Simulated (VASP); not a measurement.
# CaO (Fm-3m) in VASP: further runs

The runs below take CaO through single point, relaxation of cell and atoms, with PBE.

Program: VASP 6.6.1. These are calculated values, not measurements. Logs are shortened: lines on timing, memory, paths and dates and some standing lists are left out, and cuts for length are marked.

**1. The cell of the first run**

Symmetry: Fm-3m, No. 225, cubic system. The conventional cell has a = 4.831 Å, b = 4.831 Å, c = 4.831 Å, α = 90.00°, β = 90.00°, γ = 90.00°. Within 3.2 Å of Ca (site symmetry m-3m) lie 6 O at 2.42 Å. O (site symmetry m-3m) has 6 Ca at 2.42 Å within 3.2 Å.

The cell was generated, and may not be a known phase.

**2. Single point, PBE**

The input, INCAR:

```
SYSTEM = CaO
PREC = Accurate
ENCUT = 520
EDIFF = 1E-6
ISMEAR = 0
SIGMA = 0.02
LREAL = .FALSE.
LASPH = .TRUE.
NELM = 60
ALGO = Normal
ISIF = 2
LWAVE = .FALSE.
LCHARG = .TRUE.
GGA = PE
LELF = .TRUE.
LVHAR = .TRUE.
NBANDS = 15
```

The input, KPOINTS:

```
regular mesh
0
G
  8 8 8
  0 0 0
```

The input, POSCAR:

```
CaO
1.0
    0.0000000000      2.4153706272      2.4153706272
    2.4153706272      0.0000000000      2.4153706272
    2.4153706272      2.4153706272      0.0000000000
Ca O
1 1
Direct
    0.0000000000      0.0000000000      0.0000000000
    0.5000000000      0.5000000000      0.5000000000
```

Potentials or basis: VASP PAW PBE potentials, release 64 (Ca_sv, O).

Launch:

```
$ cat potpaw_PBE.64/Ca_sv/POTCAR potpaw_PBE.64/O/POTCAR > POTCAR
$ mpirun -np 1 vasp_std > vasp.out
```

OUTCAR:

```text
SYSTEM = CaO
   PREC = Accurate
   ENCUT = 520
   EDIFF = 1E-6
   ISMEAR = 0
   LREAL = .FALSE.
   LASPH = .TRUE.
   NELM = 60
   ISIF = 2
   GGA = PE

 ion  position               nearest neighbor table
   1  0.000  0.000  0.000-   2 2.42   2 2.42   2 2.42   2 2.42   2 2.42   2 2.42
   2  0.500  0.500  0.500-   1 2.42   1 2.42   1 2.42   1 2.42   1 2.42   1 2.42

  LATTYP: Found a face centered cubic cell.
 ALAT       =     4.8307412544

  Lattice vectors:

 A1 = (   0.0000000000,   2.4153706272,   2.4153706272)
 A2 = (   2.4153706272,   0.0000000000,   2.4153706272)
 A3 = (   2.4153706272,   2.4153706272,   0.0000000000)

Analysis of symmetry for initial positions (statically):
=====================================================================
 Subroutine PRICEL returns:
 Original cell was already a primitive cell.

 Routine SETGRP: Setting up the symmetry group for a
 face centered cubic supercell.

 Subroutine GETGRP returns: Found 48 space group operations
 (whereof 48 operations were pure point group operations)
 out of a pool of 48 trial point group operations.

The static configuration has the point symmetry O_h .

Analysis of symmetry for dynamics (positions and initial velocities):
=====================================================================
 Subroutine PRICEL returns:
 Original cell was already a primitive cell.

 Routine SETGRP: Setting up the symmetry group for a
 face centered cubic supercell.

 Subroutine GETGRP returns: Found 48 space group operations
 (whereof 48 operations were pure point group operations)
 out of a pool of 48 trial point group operations.

The dynamic configuration has the point symmetry O_h .

 Subroutine INISYM returns: Found 48 space group operations
 (whereof 48 operations are pure point group operations),
 and found     1 'primitive' translations

----------------------------------------------------------------------------------------

                                     Primitive cell

  volume of cell :      28.1826

  direct lattice vectors                    reciprocal lattice vectors
     0.000000000  2.415370627  2.415370627    -0.207007568  0.207007568  0.207007568
     2.415370627  0.000000000  2.415370627     0.207007568 -0.207007568  0.207007568
     2.415370627  2.415370627  0.000000000     0.207007568  0.207007568 -0.207007568

  length of vectors
     3.415849899  3.415849899  3.415849899     0.358547626  0.358547626  0.358547626

  position of ions in fractional coordinates (direct lattice)
     0.000000000  0.000000000  0.000000000
     0.500000000  0.500000000  0.500000000

  ion indices of the primitive-cell ions
   primitive index   ion index
                 1           1
                 2           2

----------------------------------------------------------------------------------------

 KPOINTS: regular mesh

Automatic generation of k-mesh.
 Grid dimensions read from file:
 generate k-points for:    8    8    8

 Generating k-lattice:

  Cartesian coordinates                     Fractional coordinates (reciprocal lattice)
    -0.025875946  0.025875946  0.025875946     0.125000000  0.000000000  0.000000000
     0.025875946 -0.025875946  0.025875946     0.000000000  0.125000000  0.000000000
     0.025875946  0.025875946 -0.025875946     0.000000000  0.000000000  0.125000000

  Length of vectors
     0.044818453  0.044818453  0.044818453

  Shift w.r.t. Gamma in fractional coordinates (k-lattice)
     0.000000000  0.000000000  0.000000000

 Subroutine IBZKPT returns following result:
 ===========================================

 Found     29 irreducible k-points:

 Following reciprocal coordinates:
            Coordinates               Weight
  0.000000  0.000000  0.000000      1.000000
  0.125000  0.000000  0.000000      8.000000
  0.250000  0.000000  0.000000      8.000000
  0.375000  0.000000  0.000000      8.000000
  0.500000  0.000000  0.000000      4.000000
  0.125000  0.125000  0.000000      6.000000
[... 16 lines left out ...]
  0.500000  0.250000  0.125000     48.000000
 -0.375000  0.250000  0.125000     24.000000
 [... further k-points ...]
   k-points           NKPTS =     29   k-points in BZ     NKDIM =     29   number of bands    NBANDS=     15
   number of dos      NEDOS =    301   number of ions     NIONS =      2
   total plane-waves  NPLWV =  21952
   dimension x,y,z NGX =    28 NGY =   28 NGZ =   28
   dimension x,y,z NGXF=    56 NGYF=   56 NGZF=   56
   ions per type =               1   1
   NGX,Y,Z   is equivalent  to a cutoff of  13.63, 13.63, 13.63 a.u.
   NGXF,Y,Z  is equivalent  to a cutoff of  27.25, 27.25, 27.25 a.u.
 SYSTEM =  CaO
   PREC   = accura    normal or accurate (medium, high low for compatibility)
   ISTART =      0    job   : 0-new  1-cont  2-samecut
   ICHARG =      2    charge: 1-file 2-atom 10-const
   ISPIN  =      1    spin polarized calculation?
   LNONCOLLINEAR =      F non collinear calculations
   LSORBIT =      F    spin-orbit coupling
   LASPH  =      T    aspherical Exc in radial PAW
   ENCUT  =  520.0 eV  38.22 Ry    6.18 a.u.   6.35  6.35  6.35*2*pi/ulx,y,z
   NELM   =     60;   NELMIN=  2; NELMDL= -5     # of ELM steps
   EDIFF  = 0.1E-05   stopping-criterion for ELM
   LREAL  =      F    real-space projection
   EDIFFG = 0.1E-04   stopping-criterion for IOM
   NSW    =      0    number of steps for IOM
   IBRION =     -1    ionic relax: 0-MD 1-quasi-New 2-CG
   NFREE  =      0    steps in history (QN), initial steepest desc. (CG)
   ISIF   =      2    stress and relaxation
   ISYM   =      2    0-nonsym 1-usesym 2-fastsym
   POTIM  = 0.5000    time-step for ionic-motion
   TEBEG  =    0.0;   TEEND  =   0.0 temperature during run
   PSTRESS=    0.0 pullay stress
   NELECT =      16.0000    total number of electrons
   NUPDOWN=      -1.0000    fix difference up-down
   EMIN   =  10.00;   EMAX   =-10.00  energy-range for DOS
   EFERMI =   0.00;   METHOD = LEGACY
   ISMEAR =     0;   SIGMA  =   0.02  broadening in eV -4-tet -1-fermi 0-gaus
   EFERMI_NEDOS =   21; number of points for ismear=-14 and -15
   IALGO  =     38    algorithm
   IMIX   =      4    mixing-type and parameters
     AMIX     =   0.40;   BMIX     =  1.00
     AMIX_MAG =   1.60;   BMIX_MAG =  1.00
  volume/ion in A,a.u.               =      14.09        95.09
  Fermi-wavevector in a.u.,A,eV,Ry     =   1.355567  2.561651 25.001554  1.837562
  Thomas-Fermi vector in A             =   2.482644
   LORBIT       =      0    0 simple, 1 ext, 2 COOP (PROOUT), +10 PAW based schemes
   GGA     = PE    functional components
   LHFCALC =     F    Hartree Fock is set to
   AEXX    =    0.0000 exact exchange contribution
   IVDW    =     0    specifies the selected vdW correction
   LEPSILON=     F    determine dielectric tensor
   LRPA    =     F    only Hartree local field effects (RPA)
 non-spin polarized calculation
 Gauss-broadening in eV      SIGMA  =   0.02
  energy-cutoff  :      520.00
  volume of cell :       28.18
 maximum number of plane-waves:       775
 NGX is ok and might be reduce to    28

 number of electron      15.9999999 magnetization

 Free energy of the ion-electron system (eV)
  ---------------------------------------------------
  ext. energy  EPLUGINS =         0.00000000
  ---------------------------------------------------
  free energy    TOTEN  =       -12.80531163 eV

  energy without entropy =      -12.80531163  energy(sigma->0) =      -12.80531163

 E-fermi :   2.5202     XC(G=0): -10.4017

 val. band max:        2.2649154144   @ k =   0.0000   0.0000   0.0000
 cond. band min:       5.9039788667   @ k =   0.5000   0.5000   0.0000
 fundamental gap:      3.6390634523
 Fermi energy:         2.5202079365

 k-point     1 :       0.0000    0.0000    0.0000
  band No.  band energies     occupation
      1     -35.4348      2.00000
      2     -16.2094      2.00000
      3     -16.2094      2.00000
      4     -16.2094      2.00000
      5     -13.2380      2.00000
      6       2.2649      2.00000
      7       2.2649      2.00000
      8       2.2649      2.00000
      9       6.8559      0.00000
     10       8.4524      0.00000
     11       8.4524      0.00000
     12       8.4524      0.00000
     13       9.9298      0.00000
     14       9.9298      0.00000
     15      17.2414      0.00000

 k-point     2 :       0.1250    0.0000    0.0000
  band No.  band energies     occupation
      1     -35.4209      2.00000
      2     -16.4049      2.00000
      3     -16.2171      2.00000
      4     -16.2171      2.00000
      5     -13.0314      2.00000
      6       1.7351      2.00000
      7       2.0600      2.00000
      8       2.0600      2.00000
      9       7.5369      0.00000
     10       8.4120      0.00000
     11       8.7116      0.00000
     12       8.7116      0.00000
     13      10.2880      0.00000
     14      10.2880      0.00000
     15      17.8002      0.00000

 k-point     3 :       0.2500    0.0000    0.0000
  band No.  band energies     occupation
      1     -35.3870      2.00000
      2     -16.8016      2.00000
      3     -16.2355      2.00000
      4     -16.2355      2.00000
      5     -12.6058      2.00000
      6       0.7482      2.00000
      7       1.6204      2.00000
      8       1.6204      2.00000
      9       8.4716      0.00000
     10       8.9909      0.00000
     11       9.3909      0.00000
     12       9.3909      0.00000
     13      11.1510      0.00000
     14      11.1510      0.00000
     15      18.0453      0.00000
[... 343 lines left out ...]
 k-point    23 :       0.5000    0.2500    0.1250
  band No.  band energies     occupation
      1     -35.3352      2.00000
      2     -16.9844      2.00000
      3     -16.4218      2.00000
      4     -16.3049      2.00000
      5     -12.4204      2.00000
      6       0.2895      2.00000
      7       1.2169      2.00000
      8       1.4328      2.00000
      9       8.1042      0.00000
     10       9.6678      0.00000
     11      10.6467      0.00000
     12      10.7290      0.00000
     13      12.0655      0.00000
     14      13.2276      0.00000
     15      16.8550      0.00000

 k-point    24 :      -0.3750    0.2500    0.1250
  band No.  band energies     occupation
      1     -35.3240      2.00000
      2     -17.0433      2.00000
      3     -16.4363      2.00000
      4     -16.3287      2.00000
      5     -12.3663      2.00000
      6       0.2378      2.00000
      7       1.1516      2.00000
      8       1.2299      2.00000
      9       8.9534      0.00000
     10       9.0324      0.00000
     11      10.9320      0.00000
     12      11.0883      0.00000
     13      12.3513      0.00000
     14      14.0357      0.00000
     15      15.8980      0.00000

 [... further k-points ...]

------------------------ aborting loop because EDIFF is reached ----------------------------------------

  FORCE on cell =-STRESS in cart. coord.  units (eV):
  Direction    XX          YY          ZZ          XY          YZ          ZX
  --------------------------------------------------------------------------------------
  -------------------------------------------------------------------------------------
  Total        0.0947243      0.0947243      0.0947243      0.0000000      0.0000000     -0.0000000
  in kB        5.3850617      5.3850617      5.3850617      0.0000000      0.0000000     -0.0000000
  external PRESSURE =       5.3850617 kB  Pullay stress =       0.0000000 kB

 VOLUME and BASIS-vectors are now :
 -----------------------------------------------------------------------------
  energy-cutoff  :      520.00
  volume of cell :       28.18
      direct lattice vectors                 reciprocal lattice vectors
     0.000000000  2.415370627  2.415370627    -0.207007568  0.207007568  0.207007568
     2.415370627  0.000000000  2.415370627     0.207007568 -0.207007568  0.207007568
     2.415370627  2.415370627  0.000000000     0.207007568  0.207007568 -0.207007568

 POSITION                                       TOTAL-FORCE (eV/Angst)
 -----------------------------------------------------------------------------------
      0.00000      0.00000      0.00000        -0.000000     -0.000000     -0.000000
      2.41537      2.41537      2.41537         0.000000      0.000000      0.000000
 -----------------------------------------------------------------------------------
    total drift:                                0.000000      0.000000      0.000000

  FREE ENERGIE OF THE ION-ELECTRON SYSTEM (eV)
  ---------------------------------------------------
  free  energy   TOTEN  =       -12.8053116299 eV

  energy  without entropy=      -12.8053116299  energy(sigma->0) =      -12.80531163
```

Run time: 7 s. Hardware: 1 thread of Intel Xeon 6975P-C (Granite Rapids), shared host; peak memory 0.16 GiB.

What came out:

* Free energy: -12.8053 eV
* Pressure: 0.5 GPa
* Band gap on the k mesh: 3.64 eV (least direct gap 4.02 eV)

**3. Relaxation of cell and atoms, PBE**

The input, INCAR:

```
  PREC = Accurate
  ENCUT = 600
  EDIFF = 1E-6
  ISMEAR = 0
  SIGMA = 0.02
  LREAL = False
  LASPH = True
  NELM = 60
  ALGO = Normal
  ISIF = 3
  LWAVE = False
  LCHARG = False
  GGA = PE
  IBRION = 2
  NSW = 100
  EDIFFG = -0.01
```

The input, KPOINTS:

```
regular mesh
0
Gamma
  8 8 8
```

POSCAR is that of step 2.

Potentials or basis: VASP PAW PBE potentials, release 64 (Ca_sv, O).

Launch:

```
$ cat potpaw_PBE.64/Ca_sv/POTCAR potpaw_PBE.64/O/POTCAR > POTCAR
$ mpirun -np 1 vasp_std > vasp.out
```

OUTCAR:

```text
PREC = Accurate
   ENCUT = 600
   EDIFF = 1E-6
   ISMEAR = 0
   LREAL = False
   LASPH = True
   NELM = 60
   ISIF = 3
   GGA = PE
   IBRION = 2
   NSW = 100
   EDIFFG = -0.01

 ion  position               nearest neighbor table
   1  0.000  0.000  0.000-   2 2.42   2 2.42   2 2.42   2 2.42   2 2.42   2 2.42
   2  0.500  0.500  0.500-   1 2.42   1 2.42   1 2.42   1 2.42   1 2.42   1 2.42

  LATTYP: Found a face centered cubic cell.
 ALAT       =     4.8307412544

  Lattice vectors:

 A1 = (   0.0000000000,   2.4153706272,   2.4153706272)
 A2 = (   2.4153706272,   0.0000000000,   2.4153706272)
 A3 = (   2.4153706272,   2.4153706272,   0.0000000000)

Analysis of symmetry for initial positions (statically):
=====================================================================
 Subroutine PRICEL returns:
[... 268 lines left out ...]
      6       2.2390      2.00000
      7       2.2390      2.00000
      8       2.2390      2.00000
      9       6.7978      0.00000
     10       8.4166      0.00000
     11       8.4166      0.00000
     12       8.4166      0.00000
[... 331 lines left out ...]
 k-point    24 :      -0.3750    0.2500    0.1250
  band No.  band energies     occupation
      1     -35.3686      2.00000
      2     -17.0748      2.00000
      3     -16.4791      2.00000
      4     -16.3731      2.00000
      5     -12.3964      2.00000
      6       0.2190      2.00000
      7       1.1300      2.00000
      8       1.2102      2.00000
      9       8.9111      0.00000
     10       8.9900      0.00000
     11      10.8814      0.00000
     12      11.0305      0.00000

 [... further k-points ...]

------------------------ aborting loop because EDIFF is reached ----------------------------------------

  FORCE on cell =-STRESS in cart. coord.  units (eV):
  Direction    XX          YY          ZZ          XY          YZ          ZX
  --------------------------------------------------------------------------------------
  -------------------------------------------------------------------------------------
  Total       -0.0041432     -0.0041432     -0.0041432     -0.0000000     -0.0000000      0.0000000
  in kB       -0.2345150     -0.2345150     -0.2345150     -0.0000000     -0.0000000      0.0000000
  external PRESSURE =      -0.2345150 kB  Pullay stress =       0.0000000 kB
[... 17 lines left out ...]
  FREE ENERGIE OF THE ION-ELECTRON SYSTEM (eV)
  ---------------------------------------------------
  free  energy   TOTEN  =       -12.8077504490 eV

  energy  without entropy=      -12.8077504490  energy(sigma->0) =      -12.80775045

 reached required accuracy - stopping structural energy minimisation
```

OSZICAR:

```text
N       E                     dE             d eps       ncg     rms          rms(c)
DAV:   1     0.145244705742E+03    0.14524E+03   -0.94317E+03   696   0.152E+03
DAV:   2    -0.666710578180E+01   -0.15191E+03   -0.14395E+03   820   0.358E+02
DAV:   3    -0.142350734618E+02   -0.75680E+01   -0.75093E+01   856   0.818E+01
[... 22 lines left out ...]
DAV:   1    -0.128079507090E+02   -0.21369E-03   -0.51089E-03   748   0.864E-01    0.959E-02
DAV:   2    -0.128077839294E+02    0.16678E-03   -0.63894E-04   760   0.245E-01    0.369E-02
DAV:   3    -0.128077531613E+02    0.30768E-04   -0.73984E-05  1160   0.111E-01    0.147E-02
DAV:   4    -0.128077501548E+02    0.30064E-05   -0.30408E-05  1096   0.511E-02    0.466E-03
DAV:   5    -0.128077504490E+02   -0.29417E-06   -0.25441E-07   420   0.627E-03
   3 F= -.12807750E+02 E0= -.12807750E+02  d E =-.170035E-03
```

Wall time 13 s (1 thread of Intel Xeon 6975P-C (Granite Rapids), shared host); peak memory 0.16 GiB.

What came out:

```
Free energy                           : -12.8078 eV
Relaxed volume                        : 14.15 Å³/atom
Relaxed cell                          : a = 3.421 Å, b = 3.421 Å, c = 3.421 Å, α = 60.00°, β = 60.00°, γ = 60.00°
Space group after relaxing (to 0.1 Å) : Fm-3m (No. 225)
Energy gained by relaxing             : 0.1 meV/atom
Ionic steps                           : 3
Pressure after relaxing               : 0.0 GPa
Band gap on the k mesh                : 3.64 eV (least direct gap 4.02 eV)
```

Step by step:
```
step  energy change (eV)  largest force (eV/Å)  pressure (GPa)  volume (Å³)
   1              0.0000                0.0000            0.45        28.18
   2             -0.0002                0.0000           -0.14        28.34
   3             -0.0002                0.0000           -0.02        28.31
```

Final structure:
```
CELL_PARAMETERS angstrom
0.00000 2.41888 2.41888
2.41888 0.00000 2.41888
2.41888 2.41888 0.00000
ATOMIC_POSITIONS crystal
Ca 0.00000 0.00000 0.00000
O 0.50000 0.50000 0.50000
```

A k mesh can miss the band edges.

(Part 1 of 2 ends here.)
